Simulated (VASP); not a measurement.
Crystal: HgS (Cinnabar).

```
Hg S
1.0
     4.14500    0.00000    0.00000
    -2.07250    3.58968    0.00000
     0.00000    0.00000    9.49600
Hg S
3 3
Cartesian
  2.9836 0.0000 6.3307
  -1.4918 2.5838 3.1653
  0.5807 1.0058 0.0000
  2.0265 0.0000 1.5827
  -1.0132 1.7550 7.9133
  1.0593 1.8347 4.7480
```

```yaml
Program: VASP 6.6.1
Task: relaxation of cell and atoms
Functional: PBEsol
Potentials_or_basis: VASP PAW PBE potentials, release 64 (Hg, S)
Cutoff: 500 eV
k_mesh: 9 × 9 × 4
Occupations: gaussian, width 0.02 eV
Spin: no spin polarisation
```

At the start: pressure 1.0 GPa; volume 23.55 Å³/atom.

Q: Where does the relaxation end?

A: Over 14 steps the energy falls by 2.9 meV/atom and the volume is 23.25 Å³/atom (-1.3 %); space group P3_221 (No. 154, to 0.05 Å).

The path:
| step | energy change (eV) | largest force (eV/Å) | pressure (GPa) | volume (Å³) |
| --- | --- | --- | --- | --- |
| 1 | 0.0000 | 0.2608 | 0.99 | 141.29 |
| 2 | -0.0061 | 0.0177 | -0.78 | 144.29 |
| 3 | -0.0089 | 0.0798 | -0.16 | 143.20 |
| 4 | -0.0104 | 0.0659 | -0.13 | 142.92 |
| 5 | -0.0129 | 0.0331 | -0.05 | 142.09 |
| 6 | -0.0131 | 0.0445 | -0.01 | 141.73 |
| 7 | -0.0136 | 0.0420 | -0.02 | 141.60 |
| 8 | -0.0150 | 0.0345 | -0.04 | 141.20 |
| 9 | -0.0167 | 0.0204 | -0.09 | 140.42 |
| 10 | -0.0164 | 0.0418 | -0.14 | 138.86 |
| 11 | -0.0172 | 0.0277 | -0.12 | 139.74 |
| 12 | -0.0165 | 0.0404 | 0.39 | 138.68 |
| 13 | -0.0173 | 0.0077 | 0.03 | 139.43 |
| 14 | -0.0174 | 0.0044 | 0.02 | 139.51 |

Final structure:
```xyz
6
Lattice="4.1346 0.0000 0.0000 -2.0673 3.5807 0.0000 0.0000 0.0000 9.4234" Properties=species:S:1:pos:R:3 pbc="T T T"
Hg    2.9173    0.0000    6.2823
Hg    2.6759    2.5265    3.1411
Hg    0.6086    1.0542    9.4234
S     2.0825    0.0000    1.5706
S    -1.0412    1.8035    7.8528
S     1.0261    1.7772    4.7117
```

Caveat: the PAW data sets were made with another functional, which shifts forces and pressure a little.

Time and hardware: the PBEsol cell relaxation behind this (6 atoms in its input) took 15 min (wall time) on one MPI rank of AMD EPYC 9R45 (Zen 5). Command: `mpirun -np 1 vasp_std > vasp.out`. The host was shared, so the time is rough.
